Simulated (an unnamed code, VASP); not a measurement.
## W in VASP and in the unnamed code

```
CELL_PARAMETERS angstrom
-1.56769 1.56769 1.56769
1.56769 -1.56769 1.56769
1.56769 1.56769 -1.56769
ATOMIC_POSITIONS crystal
W 0.00000 0.00000 0.00000
```

Alike in both runs: task single point; functional LDA; k mesh 7 × 7 × 7; occupations fermi-dirac, width 0.1 eV; no spin polarisation.

|  | VASP | unnamed code |
| --- | --- | --- |
| version | VASP 6.6.1 | unnamed code |
| potentials or method | VASP PAW LDA potentials, release 64 (W_sv), cutoff 520 eV | plane waves (420 eV) with PAW, scalar-relativistic |
| valence electrons in the cell | 14 | 14 |

The unnamed code gave:

- pressure (GPa): 0.4

Question: What did VASP give for the same quantities?

Answer: Pressure (GPa): 2.3.

LDA's correlation is that of Perdew and Zunger in VASP and of Perdew and Wang (1992) in the unnamed code.

The k mesh is coarse, so the values compare programs but aren't converged. Spin-orbit coupling is off throughout.

Cost of the runs:

- unnamed code: 0.29 s of wall time on 2 threads of an Arm Neoverse V2, started by `dft run input.yaml --threads 2 --pin off --max-ram 5120MiB --backend cpu --events-out ev --progress --plain --runs-dir out`.

Each run was timed once on a host shared with other jobs, which can slow it. A time includes anything else that the run computed. The unnamed code was a development build. These times show the scale of the cost.
